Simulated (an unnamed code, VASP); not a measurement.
One calculation of BaO, two programs

Contents of INCAR:

```
SYSTEM = BaO
PREC = Accurate
ENCUT = 520
EDIFF = 1E-6
ISMEAR = 0
SIGMA = 0.05
LREAL = .False.
LASPH = .True.
NELM = 120
ALGO = Normal
ISIF = 2
LWAVE = .False.
LCHARG = .False.
LDIPOL = .True.
IDIPOL = 3
DIPOL = 0.5 0.5 0.339
GGA = PE
NBANDS = 42
GGA_COMPAT = .False.
NELMDL = -8
```

File KPOINTS:

```
Automatic mesh
0
Gamma
  8 8 1
  0 0 0
```

Contents of POSCAR:

```
BaO
1.0
    3.9414296015      0.0000000000      0.0000000000
    0.0000000000      3.9414296015      0.0000000000
    0.0000000000      0.0000000000     29.9404672871
Ba O
4 4
Direct
    0.0000000000      0.0000000000      0.2008436840
    0.5000000000      0.5000000000      0.2919932086
    1.0000000000      1.0000000000      0.3867675249
    0.5000000000      0.5000000000      0.4786299442
    0.5000000000      0.5000000000      0.2063917769
    0.0000000000      1.0000000000      0.2875935766
    0.5000000000      0.5000000000      0.3903487207
    0.0000000000      1.0000000000      0.4725228701
```

Input for the unnamed code:

```yaml
crystal:
  lattice:
    - [3.9414296015, 0.0, 0.0]
    - [0.0, 3.9414296015, 0.0]
    - [0.0, 0.0, 29.9404672871]
  atoms:
    - { symbol: Ba, position: [0.0, 0.0, 0.200843684] }
    - { symbol: O, position: [0.5, 0.5, 0.2063917769] }
    - { symbol: Ba, position: [0.5, 0.5, 0.2919932086] }
    - { symbol: O, position: [0.0, 1.0, 0.2875935766] }
    - { symbol: Ba, position: [1.0, 1.0, 0.3867675249] }
    - { symbol: O, position: [0.5, 0.5, 0.3903487207] }
    - { symbol: Ba, position: [0.5, 0.5, 0.4786299442] }
    - { symbol: O, position: [0.0, 1.0, 0.4725228701] }
basis:
  ecutwfc: 420
kpoints:
  mp_grid: { grid: [8, 8, 1] }
hamiltonian:
  xc: pbe
  pseudopotentials: { kind: paw, paw: { folder: soft_1 } }
scf:
  occupations: { method: gaussian, width: 0.05 }
  n_extra_bands: 8
  max_iter: 160
output:
  forces: true
  eigenvalues: true
  write_density: true
  write_potential: true
  elf: true
  volumetric_format: npy
efield:
  axis: 3
  dipole_correction: true
```

Alike in both runs: task single point; functional PBE; k mesh 8 × 8 × 1; occupations gaussian, width 0.05 eV; no spin polarisation.

|  | VASP | unnamed code |
| --- | --- | --- |
| version | VASP 6.6.1 | unnamed code |
| potentials or method | VASP PAW PBE potentials, release 64 (Ba_sv, O) | scalar-relativistic, plane waves, PAW |
| plane-wave cutoff (eV) | 520 | 420 |
| valence electrons in the cell | 64 | 64 |

VASP gave:

```
gap on the k mesh at the Fermi level (eV) : 1.89
least direct gap on the mesh (eV)         : 1.97
rms of the force components (eV/Å)        : 0.084
```

Estimate the unnamed code's values.

gap on the k mesh at the Fermi level (eV): 1.92; least direct gap on the mesh (eV): 2.04; rms of the force components (eV/Å): 0.064.

The unnamed code's warnings: xc potential rough in thin density.

Spin-orbit coupling is off throughout.

Cost of the runs:

|  | unnamed code | VASP |
| --- | --- | --- |
| wall time | 19 s | not given |
| run on | 4 threads | 1 core |
| processor | AMD EPYC 7R43 (Zen 3) | virtual AMD Turin |
| launch command | `dft run input.yaml --threads 4 --pin off --max-ram 12288MiB --backend cpu --events-out ev --progress --plain --runs-dir out` | `mpirun -np 1 vasp_std > vasp.out` |

Each run was timed once on a shared host, so it is rough. A run may also have computed things that aren't shown. The unnamed code was a development build. These times show the scale of the cost.
